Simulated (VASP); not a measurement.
# HfB2 (P6/mmm) in VASP: further runs

The runs below take HfB2 through single point, with PBE.

Everything below comes from runs of VASP 6.6.1. Logs are shortened: lines on timing, memory, paths and dates and some standing lists are left out, and cuts for length are marked.

## Step 1: The cell of the first run

The structure is hexagonal, space group P6/mmm (No. 191). The conventional cell has a = 3.046 Å, b = 3.046 Å, c = 3.480 Å, α = 90.00°, β = 90.00°, γ = 120.00°. Hf (site symmetry 6/mmm) has 12 B at 2.47 Å and 6 Hf at 3.05 Å within 3.3 Å. B (site symmetry -6m2) has 3 B at 1.76 Å within 2.3 Å.

## Step 2: Single point, PBE (equal xx and yy strain of -3 %)

Input file INCAR:

```
SYSTEM = HfB2
PREC = Accurate ; ENCUT = 500
EDIFF = 1E-6 ; ISMEAR = -1
SIGMA = 0.05 ; LREAL = .False.
LASPH = .True. ; NELM = 120
ALGO = Normal ; ISIF = 2
LWAVE = .False. ; LCHARG = .True.
GGA = PE ; LELF = .True.
LVHAR = .True. ; NBANDS = 15
GGA_COMPAT = .False.
```

Input file KPOINTS:

```
Automatic mesh
0
Gamma
  13 13 11
  0 0 0
```

Input file POSCAR:

```
HfB2
1.0
    3.0458000975      0.0000000000      0.0000000000
   -1.5229000488      2.6377402592      0.0000000000
    0.0000000000      0.0000000000      3.4800000000
Hf B
1 2
Direct
    0.0000000000      0.0000000000      0.0000000000
    0.3333333333      0.6666666667      0.5000000000
    0.6666666667      0.3333333333      0.5000000000
```

Potentials or basis: VASP PAW PBE potentials, release 64 (Hf_pv, B).

Run with:

```sh
cat potpaw_PBE.64/Hf_pv/POTCAR potpaw_PBE.64/B/POTCAR > POTCAR
mpirun -np 1 vasp_std > vasp.out
```

OUTCAR:

```text
SYSTEM = HfB2
   PREC = Accurate
   ENCUT = 500
   EDIFF = 1E-6
   ISMEAR = -1
   LREAL = .False.
   LASPH = .True.
   NELM = 120
   ISIF = 2
   GGA = PE

 ion  position               nearest neighbor table
   1  0.000  0.000  0.000-   2 2.47   3 2.47   2 2.47   3 2.47   2 2.47   2 2.47   3 2.47   3 2.47
                             3 2.47   3 2.47   2 2.47   2 2.47
   2  0.333  0.667  0.500-   3 1.76   3 1.76   3 1.76   1 2.47   1 2.47   1 2.47   1 2.47   1 2.47
                             1 2.47
   3  0.667  0.333  0.500-   2 1.76   2 1.76   2 1.76   1 2.47   1 2.47   1 2.47   1 2.47   1 2.47
                             1 2.47

  LATTYP: Found a hexagonal cell.
 ALAT       =     3.0458000975
 C/A-ratio  =     1.1425569271

  Lattice vectors:

 A1 = (   3.0458000975,   0.0000000000,   0.0000000000)
 A2 = (  -1.5229000488,   2.6377402592,   0.0000000000)
 A3 = (   0.0000000000,   0.0000000000,   3.4800000000)

Analysis of symmetry for initial positions (statically):
=====================================================================
 Subroutine PRICEL returns:
 Original cell was already a primitive cell.

 Routine SETGRP: Setting up the symmetry group for a
 hexagonal supercell.

 Subroutine GETGRP returns: Found 24 space group operations
 (whereof 24 operations were pure point group operations)
 out of a pool of 24 trial point group operations.

The static configuration has the point symmetry D_6h.

Analysis of symmetry for dynamics (positions and initial velocities):
=====================================================================
 Subroutine PRICEL returns:
 Original cell was already a primitive cell.

 Routine SETGRP: Setting up the symmetry group for a
 hexagonal supercell.

 Subroutine GETGRP returns: Found 24 space group operations
 (whereof 24 operations were pure point group operations)
 out of a pool of 24 trial point group operations.

The dynamic configuration has the point symmetry D_6h.

 Subroutine INISYM returns: Found 24 space group operations
 (whereof 24 operations are pure point group operations),
 and found     1 'primitive' translations

----------------------------------------------------------------------------------------

                                     Primitive cell

  volume of cell :      27.9584

  direct lattice vectors                    reciprocal lattice vectors
     3.045800097  0.000000000  0.000000000     0.328320956  0.189556192  0.000000000
    -1.522900049  2.637740259  0.000000000     0.000000000  0.379112385  0.000000000
     0.000000000  0.000000000  3.480000000     0.000000000  0.000000000  0.287356322

  length of vectors
     3.045800097  3.045800097  3.480000000     0.379112385  0.379112385  0.287356322

  position of ions in fractional coordinates (direct lattice)
     0.000000000  0.000000000  0.000000000
     0.333333333  0.666666667  0.500000000
     0.666666667  0.333333333  0.500000000

  ion indices of the primitive-cell ions
   primitive index   ion index
                 1           1
                 2           2
                 3           3

----------------------------------------------------------------------------------------

 KPOINTS: Automatic mesh

Automatic generation of k-mesh.
 Grid dimensions read from file:
 generate k-points for:   13   13   11

 Generating k-lattice:

  Cartesian coordinates                     Fractional coordinates (reciprocal lattice)
     0.025255458  0.014581246  0.000000000     0.076923077 -0.000000000  0.000000000
     0.000000000  0.029162491  0.000000000     0.000000000  0.076923077  0.000000000
     0.000000000  0.000000000  0.026123302     0.000000000  0.000000000  0.090909091

  Length of vectors
     0.029162491  0.029162491  0.026123302

  Shift w.r.t. Gamma in fractional coordinates (k-lattice)
     0.000000000  0.000000000  0.000000000

 Subroutine IBZKPT returns following result:
 ===========================================

 Found    126 irreducible k-points:

 Following reciprocal coordinates:
            Coordinates               Weight
  0.000000  0.000000  0.000000      1.000000
  0.076923 -0.000000  0.000000      6.000000
  0.153846  0.000000  0.000000      6.000000
  0.230769  0.000000  0.000000      6.000000
  0.307692  0.000000  0.000000      6.000000
  0.384615 -0.000000  0.000000      6.000000
[... 16 lines left out ...]
  0.076923 -0.000000  0.090909     12.000000
  0.153846  0.000000  0.090909     12.000000
 [... further k-points ...]
   k-points           NKPTS =    126   k-points in BZ     NKDIM =    126   number of bands    NBANDS=     15
   number of dos      NEDOS =    301   number of ions     NIONS =      3
   total plane-waves  NPLWV =  16128
   dimension x,y,z NGX =    24 NGY =   24 NGZ =   28
   dimension x,y,z NGXF=    48 NGYF=   48 NGZF=   56
   ions per type =               1   2
   NGX,Y,Z   is equivalent  to a cutoff of  13.10, 13.10, 13.38 a.u.
   NGXF,Y,Z  is equivalent  to a cutoff of  26.20, 26.20, 26.75 a.u.
 SYSTEM =  HfB2
   PREC   = accura    normal or accurate (medium, high low for compatibility)
   ISTART =      0    job   : 0-new  1-cont  2-samecut
   ICHARG =      2    charge: 1-file 2-atom 10-const
   ISPIN  =      1    spin polarized calculation?
   LNONCOLLINEAR =      F non collinear calculations
   LSORBIT =      F    spin-orbit coupling
   LASPH  =      T    aspherical Exc in radial PAW
   ENCUT  =  500.0 eV  36.75 Ry    6.06 a.u.   5.55  5.55  6.34*2*pi/ulx,y,z
   NELM   =    120;   NELMIN=  2; NELMDL= -5     # of ELM steps
   EDIFF  = 0.1E-05   stopping-criterion for ELM
   LREAL  =      F    real-space projection
   EDIFFG = 0.1E-04   stopping-criterion for IOM
   NSW    =      0    number of steps for IOM
   IBRION =     -1    ionic relax: 0-MD 1-quasi-New 2-CG
   NFREE  =      0    steps in history (QN), initial steepest desc. (CG)
   ISIF   =      2    stress and relaxation
   ISYM   =      2    0-nonsym 1-usesym 2-fastsym
   POTIM  = 0.5000    time-step for ionic-motion
   TEBEG  =    0.0;   TEEND  =   0.0 temperature during run
   PSTRESS=    0.0 pullay stress
   NELECT =      16.0000    total number of electrons
   NUPDOWN=      -1.0000    fix difference up-down
   EMIN   =  10.00;   EMAX   =-10.00  energy-range for DOS
   EFERMI =   0.00;   METHOD = LEGACY
   ISMEAR =    -1;   SIGMA  =   0.05  broadening in eV -4-tet -1-fermi 0-gaus
   EFERMI_NEDOS =   21; number of points for ismear=-14 and -15
   IALGO  =     38    algorithm
   IMIX   =      4    mixing-type and parameters
     AMIX     =   0.40;   BMIX     =  1.00
     AMIX_MAG =   1.60;   BMIX_MAG =  1.00
  volume/ion in A,a.u.               =       9.32        62.89
  Fermi-wavevector in a.u.,A,eV,Ry     =   1.359181  2.568480 25.135032  1.847373
  Thomas-Fermi vector in A             =   2.485951
   LORBIT       =      0    0 simple, 1 ext, 2 COOP (PROOUT), +10 PAW based schemes
   GGA     = PE    functional components
   LHFCALC =     F    Hartree Fock is set to
   AEXX    =    0.0000 exact exchange contribution
   IVDW    =     0    specifies the selected vdW correction
   LEPSILON=     F    determine dielectric tensor
   LRPA    =     F    only Hartree local field effects (RPA)
 non-spin polarized calculation
  energy-cutoff  :      500.00
  volume of cell :       27.96
 maximum number of plane-waves:       733
 NGX is ok and might be reduce to    24

 number of electron      16.0000001 magnetization

 Free energy of the ion-electron system (eV)
  ---------------------------------------------------
  ext. energy  EPLUGINS =         0.00000000
  ---------------------------------------------------
  free energy    TOTEN  =       -26.27115771 eV

  energy without entropy =      -26.26967156  energy(sigma->0) =      -26.27041464

 E-fermi :   8.2065     XC(G=0): -12.8811

 val. band max:        8.1981562211   @ k =   0.0769   0.0769   0.3636
 cond. band min:       8.2103898485   @ k =   0.2308   0.2308   0.0000
 fundamental gap:      0.0122336273
 Fermi energy:         8.2065275141

 k-point     1 :       0.0000    0.0000    0.0000
  band No.  band energies     occupation
      1     -22.3638      2.00000
      2     -21.7139      2.00000
      3     -21.7139      2.00000
      4      -5.9663      2.00000
      5       4.8420      2.00000
      6       5.1371      2.00000
      7       5.3636      2.00000
      8       5.3636      2.00000
      9      12.5258      0.00000
     10      12.5258      0.00000
     11      12.8735      0.00000
     12      12.8735      0.00000
     13      13.6466      0.00000
     14      13.6466      0.00000
     15      14.0713      0.00000

 k-point     2 :       0.0769   -0.0000    0.0000
  band No.  band energies     occupation
      1     -22.3533      2.00000
      2     -21.7768      2.00000
      3     -21.7275      2.00000
      4      -5.8287      2.00000
      5       4.9674      2.00000
      6       5.0138      2.00000
      7       5.0143      2.00000
      8       5.3552      2.00000
      9      11.9696      0.00000
     10      12.3531      0.00000
     11      12.4202      0.00000
     12      12.6852      0.00000
     13      14.0999      0.00000
     14      14.5798      0.00000
     15      14.7177      0.00000

 k-point     3 :       0.1538    0.0000    0.0000
  band No.  band energies     occupation
      1     -22.3243      2.00000
      2     -21.9475      2.00000
      3     -21.7651      2.00000
      4      -5.4312      2.00000
      5       4.0564      2.00000
      6       4.7053      2.00000
      7       5.3046      2.00000
      8       5.3866      2.00000
      9      10.8596      0.00000
     10      12.0528      0.00000
     11      12.1445      0.00000
     12      12.8232      0.00000
     13      14.4825      0.00000
     14      15.6303      0.00000
     15      16.0770      0.00000
[... 343 lines left out ...]
 k-point    23 :       0.0769   -0.0000    0.0909
  band No.  band energies     occupation
      1     -22.3779      2.00000
      2     -21.7750      2.00000
      3     -21.7258      2.00000
      4      -5.6932      2.00000
      5       3.8889      2.00000
      6       5.0527      2.00000
      7       5.4212      2.00000
      8       6.0649      2.00000
      9      11.2766      0.00000
     10      11.3390      0.00000
     11      12.7286      0.00000
     12      12.8562      0.00000
     13      14.5516      0.00000
     14      14.7254      0.00000
     15      15.1029      0.00000

 k-point    24 :       0.1538    0.0000    0.0909
  band No.  band energies     occupation
      1     -22.3482      2.00000
      2     -21.9452      2.00000
      3     -21.7633      2.00000
      4      -5.3050      2.00000
      5       3.8823      2.00000
      6       4.1990      2.00000
      7       5.3222      2.00000
      8       6.0228      2.00000
      9      10.5007      0.00000
     10      11.1239      0.00000
     11      12.9792      0.00000
     12      13.2035      0.00000
     13      14.1557      0.00000
     14      15.8839      0.00000
     15      16.2043      0.00000

 [... further k-points ...]
[... 5 lines left out ...]
  --------------------------------------------------------------------------------------
  -------------------------------------------------------------------------------------
  Total        4.1704473      4.1704473      1.7644360     -0.0000000      0.0000000      0.0000000
  in kB      238.9904545    238.9904545    101.1122594     -0.0000000      0.0000000      0.0000000
  external PRESSURE =     193.0310561 kB  Pullay stress =       0.0000000 kB

 VOLUME and BASIS-vectors are now :
 -----------------------------------------------------------------------------
  energy-cutoff  :      500.00
  volume of cell :       27.96
      direct lattice vectors                 reciprocal lattice vectors
     3.045800097  0.000000000  0.000000000     0.328320956  0.189556192  0.000000000
    -1.522900049  2.637740259  0.000000000     0.000000000  0.379112385  0.000000000
     0.000000000  0.000000000  3.480000000     0.000000000  0.000000000  0.287356322

 POSITION                                       TOTAL-FORCE (eV/Angst)
 -----------------------------------------------------------------------------------
      0.00000      0.00000      0.00000        -0.000000      0.000000      0.000000
     -0.00000      1.75849      1.74000         0.000000     -0.000000      0.000000
      1.52290      0.87925      1.74000        -0.000000      0.000000      0.000000
 -----------------------------------------------------------------------------------
    total drift:                               -0.000000      0.000000      0.000000

  FREE ENERGIE OF THE ION-ELECTRON SYSTEM (eV)
  ---------------------------------------------------
  free  energy   TOTEN  =       -26.2711577110 eV

  energy  without entropy=      -26.2696715602  energy(sigma->0) =      -26.27041464
```

Wall time 37 s (1 thread of Intel Xeon Platinum 8259CL at 2.50GHz (Skylake/Cascade Lake), shared host); peak memory 0.18 GiB.

What came out:

| Quantity | Value |
| --- | --- |
| Free energy | -26.2712 eV |
| Pressure | 19.3 GPa |
| Band gap on the k mesh | zero (bands 8 and 9 overlap by 1.44 eV) |

Levels at points of the mesh, in eV from the Fermi level:
```
           k point  band 4  band 5  band 6  band 7  band 8  band 9  band 10  band 11  band 12  band 13
(0.00, 0.00, 0.00)  -14.17   -3.36   -3.07   -2.84   -2.84    4.32     4.32     4.67     4.67     5.44
```

Caveat: the cell differs from its parent crystal (equal xx and yy strain of -3 %); the stress differs along the axes, from 10 to 24 GPa; spin-orbit coupling is left out, which moves the levels of the heavy elements.

## Step 3: Single point, PBE (equal xx and yy strain of +2 %)

Input file INCAR:

```
SYSTEM = HfB2
PREC = Accurate ; ENCUT = 500
EDIFF = 1E-6 ; ISMEAR = -1
SIGMA = 0.05 ; LREAL = .False.
LASPH = .True. ; NELM = 120
ALGO = Normal ; ISIF = 2
LWAVE = .False. ; LCHARG = .False.
GGA = PE ; NBANDS = 15
GGA_COMPAT = .False.
```

Input file KPOINTS:

```
regular mesh
0
Gamma
  13 13 11
  0 0 0
```

Input file POSCAR:

```
HfB2
1.0
    3.2028001025      0.0000000000      0.0000000000
   -1.6014000513      2.7737062520      0.0000000000
    0.0000000000      0.0000000000      3.4800000000
Hf B
1 2
Direct
    0.0000000000      0.0000000000      0.0000000000
    0.3333333333      0.6666666667      0.5000000000
    0.6666666667      0.3333333333      0.5000000000
```

Potentials or basis: VASP PAW PBE potentials, release 64 (Hf_pv, B).

Run with:

```sh
cat potpaw_PBE.64/Hf_pv/POTCAR potpaw_PBE.64/B/POTCAR > POTCAR
mpirun -np 1 vasp_std > vasp.out
```

OUTCAR:

```text
SYSTEM = HfB2
   PREC = Accurate
   ENCUT = 500
   EDIFF = 1E-6
   ISMEAR = -1
   LREAL = .False.
   LASPH = .True.
   NELM = 120
   ISIF = 2
   GGA = PE

 ion  position               nearest neighbor table
   1  0.000  0.000  0.000-   2 2.54   3 2.54   2 2.54   3 2.54   3 2.54   3 2.54   2 2.54   2 2.54
                             3 2.54   3 2.54   2 2.54   2 2.54
   2  0.333  0.667  0.500-   3 1.85   3 1.85   3 1.85   1 2.54   1 2.54   1 2.54   1 2.54   1 2.54
                             1 2.54
   3  0.667  0.333  0.500-   2 1.85   2 1.85   2 1.85   1 2.54   1 2.54   1 2.54   1 2.54   1 2.54
                             1 2.54

  LATTYP: Found a hexagonal cell.
 ALAT       =     3.2028001025
 C/A-ratio  =     1.0865492346

  Lattice vectors:

 A1 = (   3.2028001025,   0.0000000000,   0.0000000000)
 A2 = (  -1.6014000513,   2.7737062520,   0.0000000000)
 A3 = (   0.0000000000,   0.0000000000,   3.4800000000)

Analysis of symmetry for initial positions (statically):
=====================================================================
 Subroutine PRICEL returns:
 Original cell was already a primitive cell.

 Routine SETGRP: Setting up the symmetry group for a
 hexagonal supercell.

 Subroutine GETGRP returns: Found 24 space group operations
[... 180 lines left out ...]
      5       4.4104      2.00000
      6       4.4104      2.00000
      7       4.5563      2.00000
      8       4.7457      2.00000
      9      11.1847      0.00000
     10      11.1847      0.00000
     11      11.7725      0.00000
     12      11.9821      0.00000
     13      11.9821      0.00000
     14      12.0479      0.00000
[... 401 lines left out ...]
      2     -23.0839      2.00000
      3     -22.9743      2.00000
      4      -5.5546      2.00000
      5       3.1805      2.00000
      6       3.6474      2.00000
      7       4.3902      2.00000
      8       5.5996      2.00000
      9       9.5430      0.00000
     10       9.9124      0.00000
     11      11.8205      0.00000
     12      11.9406      0.00000
     13      12.6595      0.00000
     14      13.6355      0.00000
     15      14.3666      0.00000

 [... further k-points ...]
[... 5 lines left out ...]
  --------------------------------------------------------------------------------------
  -------------------------------------------------------------------------------------
  Total       -2.2000916     -2.2000916     -0.6849948      0.0000000      0.0000000     -0.0000000
  in kB     -114.0202012   -114.0202012    -35.4999961      0.0000000      0.0000000     -0.0000000
  external PRESSURE =     -87.8467995 kB  Pullay stress =       0.0000000 kB

 VOLUME and BASIS-vectors are now :
 -----------------------------------------------------------------------------
  energy-cutoff  :      500.00
  volume of cell :       30.92
      direct lattice vectors                 reciprocal lattice vectors
     3.202800102  0.000000000  0.000000000     0.312226792  0.180264222  0.000000000
    -1.601400051  2.773706252  0.000000000     0.000000000  0.360528444  0.000000000
     0.000000000  0.000000000  3.480000000     0.000000000  0.000000000  0.287356322

 POSITION                                       TOTAL-FORCE (eV/Angst)
 -----------------------------------------------------------------------------------
      0.00000      0.00000      0.00000         0.000000      0.000000      0.000000
     -0.00000      1.84914      1.74000        -0.000000      0.000000      0.000000
      1.60140      0.92457      1.74000         0.000000     -0.000000      0.000000
 -----------------------------------------------------------------------------------
    total drift:                               -0.000000      0.000000      0.000000

  FREE ENERGIE OF THE ION-ELECTRON SYSTEM (eV)
  ---------------------------------------------------
  free  energy   TOTEN  =       -26.3611937194 eV

  energy  without entropy=      -26.3591167777  energy(sigma->0) =      -26.36015525
```

Run time: 39 s. Hardware: 1 thread of Intel Xeon Platinum 8259CL at 2.50GHz (Skylake/Cascade Lake), shared host; peak memory 0.18 GiB.

Results:

```yaml
Free_energy: -26.3612 eV
Pressure: -8.8 GPa
Band_gap_on_the_k_mesh: zero (bands 8 and 9 overlap by 0.94 eV)
```

Stress tensor (GPa, compression positive):
```
-11.40   0.00   0.00
  0.00 -11.40   0.00
  0.00   0.00  -3.55
```

Levels at points of the mesh, in eV from the Fermi level:
| k point | band 6 | band 7 | band 8 | band 9 | band 10 | band 11 |
| --- | --- | --- | --- | --- | --- | --- |
| (0.00, 0.00, 0.00) | -3.07 | -2.92 | -2.73 | 3.71 | 3.71 | 4.30 |

Caveat: the cell differs from its parent crystal (equal xx and yy strain of +2 %); the stress differs along the axes, from -11 to -4 GPa; spin-orbit coupling is left out, which moves the levels of the heavy elements.

The gap in the log of VASP goes by the Fermi energy; the results here count the filled bands.